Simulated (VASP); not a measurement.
# AlNi (Pm-3m) in VASP: single point with r2SCAN+rVV10

Aim: the single point of AlNi with r2SCAN+rVV10.

Everything below comes from runs of VASP 6.6.1. Logs are shortened: lines on timing, memory, paths and dates and some standing lists are left out, and cuts for length are marked.

### 1 The cell of the first run

Symmetry: Pm-3m, No. 221, cubic system. Conventional cell: a = 2.857 Å, b = 2.857 Å, c = 2.857 Å, α = 90.00°, β = 90.00°, γ = 90.00°. Within 3.3 Å of Ni (site symmetry m-3m) lie 8 Al at 2.47 Å and 6 Ni at 2.86 Å. Al (site symmetry m-3m) has 8 Ni at 2.47 Å and 6 Al at 2.86 Å within 3.3 Å.

### 2 Single point, r2SCAN+rVV10

File POSCAR:

```
AlNi
1.0
    2.8572926604      0.0000000000      0.0000000000
    0.0000000000      2.8572926604      0.0000000000
    0.0000000000      0.0000000000      2.8572926604
Ni Al
1 1
Direct
    0.0000000000      0.0000000000      0.0000000000
    0.5000000000      0.5000000000      0.5000000000
```

File INCAR.step1:

```
SYSTEM = AlNi
PREC     = Accurate       ! precision mode
ENCUT    = 660            ! plane-wave cutoff, eV
ISMEAR   = 0              ! smearing method
SIGMA    = 0.1            ! smearing width, eV
LREAL    = .False.        ! projectors in reciprocal space
LASPH    = .True.         ! aspherical terms in the spheres
NELM     = 120            ! most SCF steps
NBANDS   = 14             ! bands
GGA      = PE             ! functional
ALGO     = Normal         ! electronic algorithm
EDIFF    = 1E-5           ! SCF threshold, eV
LWAVE    = .True.         ! write WAVECAR
LCHARG   = .False.        ! write CHGCAR
GGA_COMPAT= .False.
```

File INCAR.step2:

```
SYSTEM = AlNi
PREC     = Accurate       ! precision mode
ENCUT    = 660            ! plane-wave cutoff, eV
EDIFF    = 1E-6           ! SCF threshold, eV
ISMEAR   = 0              ! smearing method
SIGMA    = 0.1            ! smearing width, eV
LREAL    = .False.        ! projectors in reciprocal space
LASPH    = .True.         ! aspherical terms in the spheres
NELM     = 120            ! most SCF steps
ALGO     = Normal         ! electronic algorithm
ISIF     = 2              ! what is computed and relaxed
LWAVE    = .False.        ! write WAVECAR
LCHARG   = .False.        ! write CHGCAR
METAGGA  = R2SCAN         ! meta-GGA
LMIXTAU  = .True.       
LUSE_VDW = .True.       
IVDW_NL  = 2            
BPARAM   = 11.95        
CPARAM   = 0.0093       
NBANDS   = 14             ! bands
ISTART   = 1            
GGA_COMPAT= .False.
```

File KPOINTS:

```
Automatic mesh
0
Gamma
  14 14 14
  0 0 0
```

Potentials or basis: VASP PAW PBE potentials, release 64 (Ni, Al).

Command:

```console
> cat potpaw_PBE.64/Ni/POTCAR potpaw_PBE.64/Al/POTCAR > POTCAR
> cp INCAR.step1 INCAR
> mpirun -np 1 vasp_std > vasp.out
> cp INCAR.step2 INCAR
> mpirun -np 1 vasp_std > vasp.out
```

OUTCAR:

```text
SYSTEM = AlNi
   PREC = Accurate
   ENCUT = 660
   EDIFF = 1E-6
   ISMEAR = 0
   LREAL = .False.
   LASPH = .True.
   NELM = 120
   ISIF = 2
   METAGGA = R2SCAN
   IVDW_NL = 2
   BPARAM = 11.95
   ISTART = 1

 ion  position               nearest neighbor table
   1  0.000  0.000  0.000-   2 2.47   2 2.47   2 2.47   2 2.47   2 2.47   2 2.47   2 2.47   2 2.47

   2  0.500  0.500  0.500-   1 2.47   1 2.47   1 2.47   1 2.47   1 2.47   1 2.47   1 2.47   1 2.47

  LATTYP: Found a simple cubic cell.
 ALAT       =     2.8572926604

  Lattice vectors:

 A1 = (   2.8572926604,   0.0000000000,   0.0000000000)
 A2 = (   0.0000000000,   2.8572926604,   0.0000000000)
 A3 = (   0.0000000000,   0.0000000000,   2.8572926604)

Analysis of symmetry for initial positions (statically):
=====================================================================
 Subroutine PRICEL returns:
 Original cell was already a primitive cell.

 Routine SETGRP: Setting up the symmetry group for a
 simple cubic supercell.

 Subroutine GETGRP returns: Found 48 space group operations
 (whereof 48 operations were pure point group operations)
 out of a pool of 48 trial point group operations.

The static configuration has the point symmetry O_h .

Analysis of symmetry for dynamics (positions and initial velocities):
=====================================================================
 Subroutine PRICEL returns:
 Original cell was already a primitive cell.

 Routine SETGRP: Setting up the symmetry group for a
 simple cubic supercell.

 Subroutine GETGRP returns: Found 48 space group operations
 (whereof 48 operations were pure point group operations)
 out of a pool of 48 trial point group operations.

The dynamic configuration has the point symmetry O_h .

 Subroutine INISYM returns: Found 48 space group operations
 (whereof 48 operations are pure point group operations),
 and found     1 'primitive' translations

----------------------------------------------------------------------------------------

                                     Primitive cell

  volume of cell :      23.3273

  direct lattice vectors                    reciprocal lattice vectors
     2.857292660  0.000000000  0.000000000     0.349981650  0.000000000  0.000000000
     0.000000000  2.857292660  0.000000000     0.000000000  0.349981650  0.000000000
     0.000000000  0.000000000  2.857292660     0.000000000  0.000000000  0.349981650

  length of vectors
     2.857292660  2.857292660  2.857292660     0.349981650  0.349981650  0.349981650

  position of ions in fractional coordinates (direct lattice)
     0.000000000  0.000000000  0.000000000
     0.500000000  0.500000000  0.500000000

  ion indices of the primitive-cell ions
   primitive index   ion index
                 1           1
                 2           2

----------------------------------------------------------------------------------------

 KPOINTS: Automatic mesh

Automatic generation of k-mesh.
 Grid dimensions read from file:
 generate k-points for:   14   14   14

 Generating k-lattice:

  Cartesian coordinates                     Fractional coordinates (reciprocal lattice)
     0.024998689  0.000000000  0.000000000     0.071428571  0.000000000  0.000000000
     0.000000000  0.024998689  0.000000000     0.000000000  0.071428571  0.000000000
     0.000000000  0.000000000  0.024998689     0.000000000  0.000000000  0.071428571

  Length of vectors
     0.024998689  0.024998689  0.024998689

  Shift w.r.t. Gamma in fractional coordinates (k-lattice)
     0.000000000  0.000000000  0.000000000

 Subroutine IBZKPT returns following result:
 ===========================================

 Found    120 irreducible k-points:

 Following reciprocal coordinates:
            Coordinates               Weight
  0.000000  0.000000  0.000000      1.000000
  0.071429  0.000000  0.000000      6.000000
  0.142857  0.000000  0.000000      6.000000
  0.214286  0.000000  0.000000      6.000000
  0.285714  0.000000  0.000000      6.000000
  0.357143  0.000000  0.000000      6.000000
[... 16 lines left out ...]
  0.285714  0.214286  0.000000     24.000000
  0.357143  0.214286  0.000000     24.000000
 [... further k-points ...]
   k-points           NKPTS =    120   k-points in BZ     NKDIM =    120   number of bands    NBANDS=     14
   number of dos      NEDOS =    301   number of ions     NIONS =      2
   total plane-waves  NPLWV =  13824
   dimension x,y,z NGX =    24 NGY =   24 NGZ =   24
   dimension x,y,z NGXF=    48 NGYF=   48 NGZF=   48
   ions per type =               1   1
   NGX,Y,Z   is equivalent  to a cutoff of  13.96, 13.96, 13.96 a.u.
   NGXF,Y,Z  is equivalent  to a cutoff of  27.93, 27.93, 27.93 a.u.
 SYSTEM =  AlNi
   PREC   = accura    normal or accurate (medium, high low for compatibility)
   ISTART =      1    job   : 0-new  1-cont  2-samecut
   ICHARG =      0    charge: 1-file 2-atom 10-const
   ISPIN  =      1    spin polarized calculation?
   LNONCOLLINEAR =      F non collinear calculations
   LSORBIT =      F    spin-orbit coupling
   LASPH  =      T    aspherical Exc in radial PAW
   ENCUT  =  660.0 eV  48.51 Ry    6.96 a.u.   5.99  5.99  5.99*2*pi/ulx,y,z
   NELM   =    120;   NELMIN=  2; NELMDL=  0     # of ELM steps
   EDIFF  = 0.1E-05   stopping-criterion for ELM
   LREAL  =      F    real-space projection
   EDIFFG = 0.1E-04   stopping-criterion for IOM
   NSW    =      0    number of steps for IOM
   IBRION =     -1    ionic relax: 0-MD 1-quasi-New 2-CG
   NFREE  =      0    steps in history (QN), initial steepest desc. (CG)
   ISIF   =      2    stress and relaxation
   ISYM   =      2    0-nonsym 1-usesym 2-fastsym
   POTIM  = 0.5000    time-step for ionic-motion
   TEBEG  =    0.0;   TEEND  =   0.0 temperature during run
   PSTRESS=    0.0 pullay stress
   NELECT =      13.0000    total number of electrons
   NUPDOWN=      -1.0000    fix difference up-down
   EMIN   =  10.00;   EMAX   =-10.00  energy-range for DOS
   EFERMI =   0.00;   METHOD = LEGACY
   ISMEAR =     0;   SIGMA  =   0.10  broadening in eV -4-tet -1-fermi 0-gaus
   EFERMI_NEDOS =   21; number of points for ismear=-14 and -15
   IALGO  =     38    algorithm
   IMIX   =      4    mixing-type and parameters
     AMIX     =   0.40;   BMIX     =  1.00
     AMIX_MAG =   1.60;   BMIX_MAG =  1.00
  volume/ion in A,a.u.               =      11.66        78.71
  Fermi-wavevector in a.u.,A,eV,Ry     =   1.347208  2.545853 24.694147  1.814969
  Thomas-Fermi vector in A             =   2.474977
   LORBIT       =      0    0 simple, 1 ext, 2 COOP (PROOUT), +10 PAW based schemes
   METAGGA = R2SCAN    functional components
   LHFCALC =     F    Hartree Fock is set to
   AEXX    =    0.0000 exact exchange contribution
   IVDW_NL    =     2    kernel type
   BPARAM     =11.9500
   IVDW    =     0    specifies the selected vdW correction
   LEPSILON=     F    determine dielectric tensor
   LRPA    =     F    only Hartree local field effects (RPA)
 non-spin polarized calculation
 Gauss-broadening in eV      SIGMA  =   0.10
  energy-cutoff  :      660.00
  volume of cell :       23.33
 maximum number of plane-waves:       919
 NGX is ok and might be reduce to    24

 number of electron      13.0000008 magnetization

 Free energy of the ion-electron system (eV)
  ---------------------------------------------------
  ext. energy  EPLUGINS =         0.00000000
  ---------------------------------------------------
  free energy    TOTEN  =       -19.75309386 eV

  energy without entropy =      -19.74800476  energy(sigma->0) =      -19.75054931

 E-fermi :  10.1737     XC(G=0): -13.1608

 val. band max:       10.1523960035   @ k =   0.5000   0.5000   0.2857
 cond. band min:      10.1807867811   @ k =   0.3571   0.2143   0.0714
 fundamental gap:      0.0283907776
 Fermi energy:        10.1736692027

 k-point     1 :       0.0000    0.0000    0.0000
  band No.  band energies     occupation
      1      -1.7055      2.00000
      2       6.7358      2.00000
      3       6.7358      2.00000
      4       8.5509      2.00000
      5       8.5509      2.00000
      6       8.5509      2.00000
      7      16.2016      0.00000
      8      16.2016      0.00000
      9      16.2016      0.00000
     10      18.6786      0.00000
     11      18.6786      0.00000
     12      25.6978      0.00000
     13      32.5298      0.00000
     14      32.5298      0.00000

 k-point     2 :       0.0714    0.0000    0.0000
  band No.  band energies     occupation
      1      -1.6047      2.00000
      2       6.7266      2.00000
      3       6.7605      2.00000
      4       8.5074      2.00000
      5       8.5074      2.00000
      6       8.5555      2.00000
      7      15.1017      0.00000
      8      16.3333      0.00000
      9      16.3333      0.00000
     10      18.6857      0.00000
     11      19.7011      0.00000
     12      26.0270      0.00000
     13      31.4103      0.00000
     14      31.4103      0.00000

 k-point     3 :       0.1429    0.0000    0.0000
  band No.  band energies     occupation
      1      -1.3040      2.00000
      2       6.6735      2.00000
      3       6.8308      2.00000
      4       8.3900      2.00000
      5       8.3900      2.00000
      6       8.5685      2.00000
      7      13.3788      0.00000
      8      16.7163      0.00000
      9      16.7163      0.00000
     10      18.7066      0.00000
     11      21.1577      0.00000
     12      27.0645      0.00000
     13      29.5857      0.00000
     14      29.5857      0.00000

 k-point     4 :       0.2143    0.0000    0.0000
  band No.  band energies     occupation
      1      -0.8080      2.00000
      2       6.4895      2.00000
      3       6.9345      2.00000
      4       8.2303      2.00000
      5       8.2303      2.00000
      6       8.5873      2.00000
      7      11.7966      0.00000
      8      17.3203      0.00000
      9      17.3203      0.00000
     10      18.7401      0.00000
     11      22.3417      0.00000
     12      27.7543      0.00000
     13      27.7543      0.00000
     14      28.7994      0.00000

 k-point     5 :       0.2857    0.0000    0.0000
  band No.  band energies     occupation
      1      -0.1247      2.00000
      2       6.0233      2.00000
      3       7.0530      2.00000
      4       8.0648      2.00000
      5       8.0648      2.00000
      6       8.6082      2.00000
      7      10.6023      0.00000
      8      18.1103      0.00000
      9      18.1103      0.00000
     10      18.7824      0.00000
     11      23.3080      0.00000
[... 276 lines left out ...]
 k-point    22 :       0.2143    0.2143    0.0000
  band No.  band energies     occupation
      1       0.0638      2.00000
      2       6.7675      2.00000
      3       6.7749      2.00000
      4       7.8719      2.00000
      5       8.2385      2.00000
      6       8.3285      2.00000
      7      11.9018      0.00000
      8      13.4211      0.00000
      9      18.3968      0.00000
     10      20.2289      0.00000
     11      23.4040      0.00000
     12      25.8650      0.00000
     13      28.2824      0.00000
     14      28.4034      0.00000

 k-point    23 :       0.2857    0.2143    0.0000
  band No.  band energies     occupation
      1       0.7240      2.00000
      2       6.3724      2.00000
      3       6.9516      2.00000
      4       7.7751      2.00000
      5       8.1149      2.00000
      6       8.3232      2.00000
      7      10.9586      0.00000
      8      13.6090      0.00000
      9      19.1626      0.00000
     10      19.6605      0.00000
     11      22.6807      0.00000
     12      26.6619      0.00000
     13      27.1589      0.00000
     14      28.7753      0.00000

 k-point    24 :       0.3571    0.2143    0.0000
  band No.  band energies     occupation
      1       1.5468      2.00000
      2       5.6506      2.00000
      3       7.1399      2.00000
      4       7.7213      2.00000
      5       7.9852      2.00000
      6       8.3442      2.00000
      7      10.1150      1.59293
      8      14.2624      0.00000
      9      18.5436      0.00000
     10      20.0848      0.00000
     11      22.6708      0.00000
     12      25.1012      0.00000
     13      27.4466      0.00000
     14      29.1403      0.00000

 [... further k-points ...]
[... 5 lines left out ...]
  --------------------------------------------------------------------------------------
  -------------------------------------------------------------------------------------
  Total       -0.0178659     -0.0178659     -0.0178659     -0.0000000      0.0000000     -0.0000000
  in kB       -1.2270747     -1.2270747     -1.2270747     -0.0000000      0.0000000     -0.0000000
  external PRESSURE =      -1.2270747 kB  Pullay stress =       0.0000000 kB

 VOLUME and BASIS-vectors are now :
 -----------------------------------------------------------------------------
  energy-cutoff  :      660.00
  volume of cell :       23.33
      direct lattice vectors                 reciprocal lattice vectors
     2.857292660  0.000000000  0.000000000     0.349981650  0.000000000  0.000000000
     0.000000000  2.857292660  0.000000000     0.000000000  0.349981650  0.000000000
     0.000000000  0.000000000  2.857292660     0.000000000  0.000000000  0.349981650

 POSITION                                       TOTAL-FORCE (eV/Angst)
 -----------------------------------------------------------------------------------
      0.00000      0.00000      0.00000         0.000000      0.000000      0.000000
      1.42865      1.42865      1.42865         0.000000      0.000000      0.000000
 -----------------------------------------------------------------------------------
    total drift:                                0.000000      0.000000      0.000000

  FREE ENERGIE OF THE ION-ELECTRON SYSTEM (eV)
  ---------------------------------------------------
  free  energy   TOTEN  =       -19.7530938605 eV

  energy  without entropy=      -19.7480047609  energy(sigma->0) =      -19.75054931
```

It used 130 s of CPU time on 1 thread of Intel Xeon 8481C, with other jobs on the host.

Results:

| Property | Result |
| --- | --- |
| Free energy | -19.7531 eV |
| Pressure | -0.1 GPa |
| Band gap on the k mesh | zero (an odd number of electrons rules out a gap without spin polarisation) |

Caveat: the PAW data sets were made with another functional, which shifts forces and pressure a little. Spin polarisation is off, so any magnetic state and its effect on volume and gap are missing.

The gap in the log of VASP goes by the Fermi energy; the results here count the filled bands.